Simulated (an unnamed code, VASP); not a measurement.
# One calculation of TaN, two programs

The input INCAR:

```
  PREC = Accurate
  ENCUT = 520
  EDIFF = 1E-7
  ISMEAR = 0
  SIGMA = 0.15
  LREAL = False
  LASPH = True
  NELM = 80
  ALGO = Normal
  ISIF = 2
  LWAVE = False
  LCHARG = False
  GGA = PE
  NBANDS = 24
```

KPOINTS

```
Automatic mesh
0
Gamma
  15 15 8
```

The input POSCAR:

```
TaN
1.0
    2.4427588924      0.0000000000      0.0000000000
   -1.2213794462      2.9343910972      0.0000000000
    0.0000000000      0.0000000000      7.0180284658
Ta N
2 2
Direct
    0.3333333333      0.6666666667      0.0304880884
    0.6666666667      0.3333333333      0.5304880884
    0.3333333333      0.6666666667      0.3545119116
    0.6666666667      0.3333333333      0.8545119116
```

Input for the unnamed code:

```yaml
crystal:
  lattice:
    - [2.4427588924, 0.0, 0.0]
    - [-1.2213794462, 2.9343910972, 0.0]
    - [0.0, 0.0, 7.0180284658]
  atoms:
    - { symbol: Ta, position: [0.3333333333, 0.6666666667, 0.0304880884] }
    - { symbol: Ta, position: [0.6666666667, 0.3333333333, 0.5304880884] }
    - { symbol: "N", position: [0.3333333333, 0.6666666667, 0.3545119116] }
    - { symbol: "N", position: [0.6666666667, 0.3333333333, 0.8545119116] }
basis:
  ecutwfc: 520.0
kpoints:
  mp_grid: { grid: [15, 15, 8] }
hamiltonian:
  xc: pbe
  pseudopotentials: { kind: paw, paw: { folder: soft_1 } }
scf:
  occupations: { method: gaussian, width: 0.15 }
output:
  forces: true
  stress: true
  eigenvalues: true
```

Change from the starting cell: strain +e along x and -e along y -0.1500, strain +e along z and -e/2 along x and y +0.1500.

Alike in both runs: task single point; functional PBE; k mesh 15 × 15 × 8; occupations gaussian, width 0.15 eV; no spin polarisation.

|  | VASP | unnamed code |
| --- | --- | --- |
| version | VASP 6.6.1 | unnamed code |
| potentials or method | VASP PAW PBE potentials, release 64 (Ta_pv, N) | scalar-relativistic, plane waves, PAW |
| plane-wave cutoff (eV) | 520 | 520 |
| valence electrons in the cell | 32 | 36 |

|  | VASP | unnamed code | unnamed code less VASP |
| --- | --- | --- | --- |
| gap on the k mesh at the Fermi level (eV) | none | none | - |
| pressure (GPa) | 24.9 | 23.7 | -1.18 |
| traceless stress, the component that is largest in VASP (GPa) | 83.97 | 83.39 | -0.584 |
| rms of the force components (eV/Å) | 1.481 | 1.414 | -0.0668 |

Atom by atom the forces differ by 0.067 eV/Å (rms over components). A gap of «none» marks a metal or a gap that the smearing closes. VASP's potentials hold 32 valence electrons a cell and the unnamed code's 36, so a difference there can come from the potentials and not from the codes.

Spin-orbit coupling is off throughout.

Run times:

|  | unnamed code | VASP |
| --- | --- | --- |
| wall time | 41 s | not given |
| run on | 2 threads | 1 core |
| processor | Arm Neoverse N1 | Intel Xeon 6975P-C (Granite Rapids) |
| launch command | `dft run input.yaml --threads 2 --pin off --max-ram 4096MiB --backend cpu --events-out ev --progress --plain --runs-dir out` | `mpirun -np 1 vasp_std > vasp.out` |

Each time is that of a single run on a host shared with other jobs, which can slow it. A run may also have computed things that aren't shown. The unnamed code was a development build. These times show the scale of the cost.
